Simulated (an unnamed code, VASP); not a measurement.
Two plane-wave programs on Sb

```
Sb
1.0
     4.71456    0.00000   -0.04170
     0.00000    4.67027    0.00000
    -1.43363    0.00000    6.64031
Sb
4
Direct
  0.66700 0.75000 0.31385
  0.05717 0.25000 0.23986
  0.93663 0.75000 0.75953
  0.33920 0.25000 0.68676
```

Alike in both runs: task single point; functional PBEsol; k mesh 10 × 10 × 8; occupations gaussian, width 0.1 eV; no spin polarisation.

|  | VASP | unnamed code |
| --- | --- | --- |
| version | VASP 6.6.1 | unnamed code |
| potentials or method | VASP PAW PBE potentials, release 64 (Sb) | scalar-relativistic, plane waves, PAW |
| plane-wave cutoff (eV) | 520 | 420 |
| valence electrons in the cell | 20 | 60 |

|  | VASP | unnamed code | unnamed code less VASP |
| --- | --- | --- | --- |
| gap on the k mesh at the Fermi level (eV) | none | none | - |
| pressure (GPa) | -6.4 | -6.5 | -0.04 |
| traceless stress, the component that is largest in VASP (GPa) | -1.06 | -1.06 | -0.003 |
| rms of the force components (eV/Å) | 0.372 | 0.385 | +0.0127 |

VASP's potentials were made for PBE, not for PBEsol. Atom by atom the forces differ by 0.013 eV/Å (rms over components). A gap of «none» marks a metal or a gap that the smearing closes. The functional is the same, so the differences come from potentials, cutoffs and numerics. VASP's potentials hold 20 valence electrons a cell and the unnamed code's 60, so a difference there can come from the potentials and not from the codes.

Neither program's run includes spin-orbit coupling.
